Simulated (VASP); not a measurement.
# ZrSi2 (Cmcm) in VASP: a series of runs

The runs below take ZrSi2 through single point, with PBE, PBE+U.

All numbers are computed with VASP 6.6.1; they aren't measurements. Logs are shortened: lines on timing, memory, paths and dates and some standing lists are left out, and cuts for length are marked.

**1. The cell of the first run**

The structure is orthorhombic, space group Cmcm (No. 63). The conventional cell has a = 3.761 Å, b = 14.771 Å, c = 3.710 Å, α = 90.00°, β = 90.00°, γ = 90.00°. Within 3.8 Å of Zr (site symmetry m2m) lie 9 Si at 2.70 to 3.68 Å and 6 Zr at 3.64 to 3.76 Å. Si (site symmetry m2m) has 8 Si at 2.42 to 2.64 Å and 4 Zr at 2.82 to 2.84 Å within 3.2 Å. Within 3.2 Å of Si (site symmetry m2m) lie 4 Si at 2.42 to 2.44 Å and 4 Zr at 2.70 Å.

**2. Single point, PBE**

Contents of INCAR:

```
SYSTEM = ZrSi2
  PREC = Accurate
  ENCUT = 500
  EDIFF = 1E-6
  ISMEAR = 1
  SIGMA = 0.1483
  LREAL = .False.
  LASPH = .True.
  NELM = 120
  ALGO = Normal
  ISIF = 2
  LWAVE = .False.
  LCHARG = .False.
  GGA = PE
  NBANDS = 29
  GGA_COMPAT = .False.
```

Contents of KPOINTS:

```
regular mesh
0
Gamma
  5 5 5
  0 0 0
```

Contents of POSCAR:

```
ZrSi2
1.0
    3.7608730000      0.0000000000      0.0000000000
    1.8804360000     -7.3852620000      0.0000000000
    0.0000000000      0.0000000000     -3.7103230000
Zr Si
2 4
Direct
    0.1060000000      0.7880000000      0.7500000000
    0.8940000000      0.2120000000      0.2500000000
    0.7500000000      0.5000000000      0.7500000000
    0.2500000000      0.5000000000      0.2500000000
    0.3550000000      0.2900000000      0.7500000000
    0.6450000000      0.7100000000      0.2500000000
```

Potentials or basis: VASP PAW PBE potentials, release 64 (Zr_sv, Si).

Started as:

```sh
cat potpaw_PBE.64/Zr_sv/POTCAR potpaw_PBE.64/Si/POTCAR > POTCAR
mpirun -np 1 vasp_std > vasp.out
```

OUTCAR:

```text
SYSTEM = ZrSi2
   PREC = Accurate
   ENCUT = 500
   EDIFF = 1E-6
   ISMEAR = 1
   LREAL = .False.
   LASPH = .True.
   NELM = 120
   ISIF = 2
   GGA = PE

 ion  position               nearest neighbor table
   1  0.106  0.788  0.750-   6 2.70   6 2.70   6 2.70   6 2.70   4 2.82   4 2.82   3 2.84   3 2.84
                             2 3.64   2 3.64
   2  0.894  0.212  0.250-   5 2.70   5 2.70   5 2.70   5 2.70   3 2.82   3 2.82   4 2.84   4 2.84
                             1 3.64   1 3.64
   3  0.750  0.500  0.750-   6 2.42   6 2.42   5 2.44   5 2.44   4 2.64   4 2.64   4 2.64   4 2.64
                             2 2.82   2 2.82   1 2.84   1 2.84
   4  0.250  0.500  0.250-   5 2.42   5 2.42   6 2.44   6 2.44   3 2.64   3 2.64   3 2.64   3 2.64
                             1 2.82   1 2.82   2 2.84   2 2.84
   5  0.355  0.290  0.750-   4 2.42   4 2.42   3 2.44   3 2.44   2 2.70   2 2.70   2 2.70   2 2.70

   6  0.645  0.710  0.250-   3 2.42   3 2.42   4 2.44   4 2.44   1 2.70   1 2.70   1 2.70   1 2.70

  LATTYP: Found a base centered orthorhombic cell.
 ALAT       =     3.7608730000
 B/A-ratio  =     3.9274189796
 C/A-ratio  =     0.9865589718

  Lattice vectors:

 A1 = (   1.8804370000,   7.3852620000,   0.0000000000)
 A2 = (   1.8804360000,  -7.3852620000,   0.0000000000)
 A3 = (   0.0000000000,   0.0000000000,  -3.7103230000)

Analysis of symmetry for initial positions (statically):
=====================================================================
 Subroutine PRICEL returns:
 Original cell was already a primitive cell.

 Routine SETGRP: Setting up the symmetry group for a
 base centered orthorhombic supercell.

 Subroutine GETGRP returns: Found  8 space group operations
 (whereof  4 operations were pure point group operations)
 out of a pool of  8 trial point group operations.

The static configuration has the point symmetry C_2h.
 The point group associated with its full space group is D_2h.

Analysis of symmetry for dynamics (positions and initial velocities):
=====================================================================
 Subroutine PRICEL returns:
 Original cell was already a primitive cell.

 Routine SETGRP: Setting up the symmetry group for a
 base centered orthorhombic supercell.

 Subroutine GETGRP returns: Found  8 space group operations
 (whereof  4 operations were pure point group operations)
 out of a pool of  8 trial point group operations.

The dynamic configuration has the point symmetry C_2h.
 The point group associated with its full space group is D_2h.

 Subroutine INISYM returns: Found  8 space group operations
 (whereof  4 operations are pure point group operations),
 and found     1 'primitive' translations

----------------------------------------------------------------------------------------

                                     Primitive cell

  volume of cell :     103.0543

  direct lattice vectors                    reciprocal lattice vectors
     3.760873000  0.000000000  0.000000000     0.265895711  0.067702387  0.000000000
     1.880436000 -7.385262000  0.000000000     0.000000000 -0.135404810  0.000000000
     0.000000000  0.000000000 -3.710323000     0.000000000  0.000000000 -0.269518314

  length of vectors
     3.760873000  7.620901151  3.710323000     0.274379559  0.135404810  0.269518314

  position of ions in fractional coordinates (direct lattice)
     0.106000000  0.788000000  0.750000000
     0.894000000  0.212000000  0.250000000
     0.750000000  0.500000000  0.750000000
     0.250000000  0.500000000  0.250000000
     0.355000000  0.290000000  0.750000000
     0.645000000  0.710000000  0.250000000

  ion indices of the primitive-cell ions
   primitive index   ion index
                 1           1
                 2           2
                 3           3
                 4           4
                 5           5
                 6           6

----------------------------------------------------------------------------------------

 KPOINTS: regular mesh

Automatic generation of k-mesh.
 Grid dimensions read from file:
 generate k-points for:    5    5    5

 Generating k-lattice:

  Cartesian coordinates                     Fractional coordinates (reciprocal lattice)
     0.053179142  0.013540477  0.000000000     0.200000000 -0.000000000  0.000000000
     0.000000000 -0.027080962  0.000000000     0.000000000  0.200000000  0.000000000
     0.000000000  0.000000000 -0.053903663     0.000000000  0.000000000  0.200000000

  Length of vectors
     0.054875912  0.027080962  0.053903663

  Shift w.r.t. Gamma in fractional coordinates (k-lattice)
     0.000000000  0.000000000  0.000000000

 Subroutine IBZKPT returns following result:
 ===========================================

 Found     27 irreducible k-points:

 Following reciprocal coordinates:
            Coordinates               Weight
  0.000000  0.000000  0.000000      1.000000
  0.200000  0.000000  0.000000      4.000000
  0.400000  0.000000  0.000000      4.000000
  0.000000  0.200000  0.000000      2.000000
  0.400000  0.200000  0.000000      2.000000
 -0.400000  0.200000  0.000000      4.000000
[... 16 lines left out ...]
  0.400000  0.200000  0.400000      4.000000
 -0.400000  0.200000  0.400000      8.000000
 [... further k-points ...]
   k-points           NKPTS =     27   k-points in BZ     NKDIM =     27   number of bands    NBANDS=     29
   number of dos      NEDOS =    301   number of ions     NIONS =      6
   total plane-waves  NPLWV =  43904
   dimension x,y,z NGX =    28 NGY =   56 NGZ =   28
   dimension x,y,z NGXF=    56 NGYF=  112 NGZF=   56
   ions per type =               2   4
   NGX,Y,Z   is equivalent  to a cutoff of  12.38, 12.22, 12.55 a.u.
   NGXF,Y,Z  is equivalent  to a cutoff of  24.75, 24.43, 25.09 a.u.
 SYSTEM =  ZrSi2
   PREC   = accura    normal or accurate (medium, high low for compatibility)
   ISTART =      0    job   : 0-new  1-cont  2-samecut
   ICHARG =      2    charge: 1-file 2-atom 10-const
   ISPIN  =      1    spin polarized calculation?
   LNONCOLLINEAR =      F non collinear calculations
   LSORBIT =      F    spin-orbit coupling
   LASPH  =      T    aspherical Exc in radial PAW
   ENCUT  =  500.0 eV  36.75 Ry    6.06 a.u.   6.86 13.89  6.76*2*pi/ulx,y,z
   NELM   =    120;   NELMIN=  2; NELMDL= -5     # of ELM steps
   EDIFF  = 0.1E-05   stopping-criterion for ELM
   LREAL  =      F    real-space projection
   EDIFFG = 0.1E-04   stopping-criterion for IOM
   NSW    =      0    number of steps for IOM
   IBRION =     -1    ionic relax: 0-MD 1-quasi-New 2-CG
   NFREE  =      0    steps in history (QN), initial steepest desc. (CG)
   ISIF   =      2    stress and relaxation
   ISYM   =      2    0-nonsym 1-usesym 2-fastsym
   POTIM  = 0.5000    time-step for ionic-motion
   TEBEG  =    0.0;   TEEND  =   0.0 temperature during run
   PSTRESS=    0.0 pullay stress
   NELECT =      40.0000    total number of electrons
   NUPDOWN=      -1.0000    fix difference up-down
   EMIN   =  10.00;   EMAX   =-10.00  energy-range for DOS
   EFERMI =   0.00;   METHOD = LEGACY
   ISMEAR =     1;   SIGMA  =   0.15  broadening in eV -4-tet -1-fermi 0-gaus
   EFERMI_NEDOS =   21; number of points for ismear=-14 and -15
   IALGO  =     38    algorithm
   IMIX   =      4    mixing-type and parameters
     AMIX     =   0.40;   BMIX     =  1.00
     AMIX_MAG =   1.60;   BMIX_MAG =  1.00
  volume/ion in A,a.u.               =      17.18       115.91
  Fermi-wavevector in a.u.,A,eV,Ry     =   1.194188  2.256688 19.403067  1.426085
  Thomas-Fermi vector in A             =   2.330184
   LORBIT       =      0    0 simple, 1 ext, 2 COOP (PROOUT), +10 PAW based schemes
   GGA     = PE    functional components
   LHFCALC =     F    Hartree Fock is set to
   AEXX    =    0.0000 exact exchange contribution
   IVDW    =     0    specifies the selected vdW correction
   LEPSILON=     F    determine dielectric tensor
   LRPA    =     F    only Hartree local field effects (RPA)
 non-spin polarized calculation
 Methfessel and Paxton  Order N= 1 SIGMA  =   0.15
  energy-cutoff  :      500.00
  volume of cell :      103.05
 maximum number of plane-waves:      2637
   NGX = 13   NGY = 27   NGZ = 13

 number of electron      40.0000000 magnetization

 Free energy of the ion-electron system (eV)
  ---------------------------------------------------
  ext. energy  EPLUGINS =         0.00000000
  ---------------------------------------------------
  free energy    TOTEN  =       -38.05693279 eV

  energy without entropy =      -38.05632831  energy(sigma->0) =      -38.05673130

 E-fermi :   9.7233     XC(G=0): -10.9744

 val. band max:        9.7023901647   @ k =   0.0000   0.4000   0.4000
 cond. band min:       9.7324780316   @ k =  -0.2000   0.2000   0.0000
 fundamental gap:      0.0300878669
 Fermi energy:         9.7232934215

 k-point     1 :       0.0000    0.0000    0.0000
  band No.  band energies     occupation
      1     -39.1112      2.00000
      2     -39.1018      2.00000
      3     -17.3237      2.00000
      4     -17.2002      2.00000
      5     -17.1780      2.00000
      6     -17.1677      2.00000
[... 21 lines left out ...]
     28      13.4884      0.00000
     29      13.5600      0.00000

 k-point     2 :       0.2000    0.0000    0.0000
  band No.  band energies     occupation
      1     -39.1085      2.00000
      2     -39.0994      2.00000
      3     -17.3142      2.00000
      4     -17.2312      2.00000
      5     -17.2218      2.00000
      6     -17.1957      2.00000
[... 21 lines left out ...]
     28      13.2449      0.00000
     29      13.5366      0.00000

 k-point     3 :       0.4000    0.0000    0.0000
  band No.  band energies     occupation
      1     -39.1043      2.00000
      2     -39.0954      2.00000
      3     -17.3211      2.00000
      4     -17.3057      2.00000
      5     -17.2905      2.00000
      6     -17.1934      2.00000
[... 21 lines left out ...]
     28      12.4859     -0.00000
     29      13.4069      0.00000

 k-point     4 :       0.0000    0.2000    0.0000
  band No.  band energies     occupation
      1     -39.1110      2.00000
      2     -39.1020      2.00000
      3     -17.3167      2.00000
      4     -17.2074      2.00000
      5     -17.1788      2.00000
      6     -17.1669      2.00000
[... 21 lines left out ...]
     28      13.5213      0.00000
     29      13.6324      0.00000

 k-point     5 :       0.4000    0.2000    0.0000
  band No.  band energies     occupation
      1     -39.1043      2.00000
      2     -39.0954      2.00000
      3     -17.3230      2.00000
      4     -17.3037      2.00000
      5     -17.2926      2.00000
      6     -17.1913      2.00000
[... 21 lines left out ...]
     28      12.9338      0.00000
     29      12.9466      0.00000
[... 510 lines left out ...]
     28      13.2650      0.00000
     29      14.9646      0.00000

 k-point    22 :       0.0000    0.2000    0.4000
  band No.  band energies     occupation
      1     -39.1000      2.00000
      2     -39.0972      2.00000
      3     -17.3198      2.00000
      4     -17.3097      2.00000
      5     -17.2454      2.00000
      6     -17.2104      2.00000
[... 21 lines left out ...]
     28      12.7100      0.00000
     29      13.3803      0.00000

 k-point    23 :       0.4000    0.2000    0.4000
  band No.  band energies     occupation
      1     -39.0937      2.00000
      2     -39.0909      2.00000
      3     -17.2951      2.00000
      4     -17.2887      2.00000
      5     -17.2873      2.00000
      6     -17.2826      2.00000
[... 21 lines left out ...]
     28      13.2523      0.00000
     29      14.8177      0.00000

 k-point    24 :      -0.4000    0.2000    0.4000
  band No.  band energies     occupation
      1     -39.0937      2.00000
      2     -39.0910      2.00000
      3     -17.2993      2.00000
      4     -17.2910      2.00000
      5     -17.2864      2.00000
      6     -17.2810      2.00000
[... 21 lines left out ...]
     28      13.2608      0.00000
     29      14.9306      0.00000

 [... further k-points ...]

------------------------ aborting loop because EDIFF is reached ----------------------------------------

  FORCE on cell =-STRESS in cart. coord.  units (eV):
  Direction    XX          YY          ZZ          XY          YZ          ZX
  --------------------------------------------------------------------------------------
  -------------------------------------------------------------------------------------
  Total        6.4241942      1.3111379      6.2854066      0.0000001      0.0000000      0.0000000
  in kB       99.8764163     20.3841518     97.7186963      0.0000014      0.0000000      0.0000000
  external PRESSURE =      72.6597548 kB  Pullay stress =       0.0000000 kB

 VOLUME and BASIS-vectors are now :
 -----------------------------------------------------------------------------
  energy-cutoff  :      500.00
  volume of cell :      103.05
      direct lattice vectors                 reciprocal lattice vectors
     3.760873000  0.000000000  0.000000000     0.265895711  0.067702387  0.000000000
     1.880436000 -7.385262000  0.000000000     0.000000000 -0.135404810  0.000000000
     0.000000000  0.000000000 -3.710323000     0.000000000  0.000000000 -0.269518314

 POSITION                                       TOTAL-FORCE (eV/Angst)
 -----------------------------------------------------------------------------------
      1.88044     -5.81959     -2.78274        -0.000000     -0.235061      0.000000
      3.76087     -1.56568     -0.92758         0.000000      0.235061      0.000000
      3.76087     -3.69263     -2.78274         0.000000      0.052305      0.000000
      1.88044     -3.69263     -0.92758        -0.000000     -0.052305      0.000000
      1.88044     -2.14173     -2.78274         0.000000      2.421408     -0.000000
      3.76087     -5.24354     -0.92758        -0.000000     -2.421408      0.000000
 -----------------------------------------------------------------------------------
    total drift:                                0.000000      0.000000      0.000000

  FREE ENERGIE OF THE ION-ELECTRON SYSTEM (eV)
  ---------------------------------------------------
  free  energy   TOTEN  =       -38.0569327894 eV

  energy  without entropy=      -38.0563283075  energy(sigma->0) =      -38.05673130
```

It took 95 s on 1 thread of Intel Xeon (Emerald Rapids), shared host; peak memory 0.23 GiB.

What came out:

- Free energy: -38.0569 eV
- Pressure: 7.3 GPa
- Largest force: 2.421 eV/Å
- Band gap on the k mesh: zero (bands 20 and 21 overlap by 1.09 eV)

Forces on the atoms (eV/Å):
```
Zr   0.000 -0.235  0.000
Zr   0.000  0.235  0.000
Si   0.000  0.052  0.000
Si   0.000 -0.052  0.000
Si   0.000  2.421  0.000
Si   0.000 -2.421  0.000
```

Caveat: the stress differs along the axes, from 2 to 10 GPa; forces of over 1 eV/Å act on the atoms, so gaps and moduli don't describe the material at rest.

**3. Single point, PBE+U**

Contents of INCAR:

```
PREC = Accurate
ENCUT = 500
EDIFF = 1E-6
ISMEAR = 1
SIGMA = 0.1483
LREAL = False
LASPH = True
NELM = 200
ALGO = Normal
ISIF = 2
LWAVE = False
LCHARG = False
LMAXMIX = 4
LDAU = True
LDAUTYPE = 2
LDAUL = 2 -1
LDAUU = 1 0
LDAUJ = 0 0
LDAUPRINT = 1
GGA = PE
NBANDS = 29
GGA_COMPAT = False
```

Contents of KPOINTS:

```
regular mesh
0
Gamma
  5 5 5
```

POSCAR is that of step 2.

Potentials or basis: VASP PAW PBE potentials, release 64 (Zr_sv, Si).

Started as:

```sh
cat potpaw_PBE.64/Zr_sv/POTCAR potpaw_PBE.64/Si/POTCAR > POTCAR
mpirun -np 1 vasp_std > vasp.out
```

It took 1.7 min on 1 thread of Intel Xeon (Emerald Rapids), shared host; peak memory 0.22 GiB.

It converged, with:

| Property | Result |
| --- | --- |
| Free energy | -36.5937 eV |
| Pressure | 8.6 GPa |
| Largest force | 2.391 eV/Å |
| Band gap on the k mesh | zero (bands 20 and 21 overlap by 1.05 eV) |

Forces in eV/Å, atoms in the order of the input:
```
Zr   0.000 -0.409  0.000
Zr   0.000  0.409  0.000
Si   0.000  0.058  0.000
Si   0.000 -0.058  0.000
Si   0.000  2.391  0.000
Si   0.000 -2.391  0.000
```

Stress tensor (GPa, compression positive):
```
11.40  0.00  0.00
 0.00  3.26  0.00
 0.00  0.00 11.07
```

Levels at points of the mesh, in eV from the Fermi level:
```
           k point  band 16  band 17  band 18  band 19  band 20  band 21  band 22  band 23  band 24  band 25
(0.00, 0.00, 0.00)    -2.58    -1.75    -1.47    -1.32    -1.06     0.85     1.03     1.09     1.34     1.70
```

Eigenvalues of the final occupation matrices:
```
    site  spin  trace               eigenvalues
site 1 d     1   0.88  0.15 0.15 0.18 0.18 0.22
site 1 d     2   0.88  0.15 0.15 0.18 0.18 0.22
site 2 d     1   0.88  0.15 0.15 0.18 0.18 0.22
site 2 d     2   0.88  0.15 0.15 0.18 0.18 0.22
```

Caveat: the stress differs along the axes, from 3 to 11 GPa; U without spin polarisation on a metal has little footing; the U is typed as a test and isn't derived for this compound; forces of over 1 eV/Å act on the atoms, so gaps and moduli don't describe the material at rest.

The gap in the log of VASP goes by the Fermi energy; the results here count the filled bands.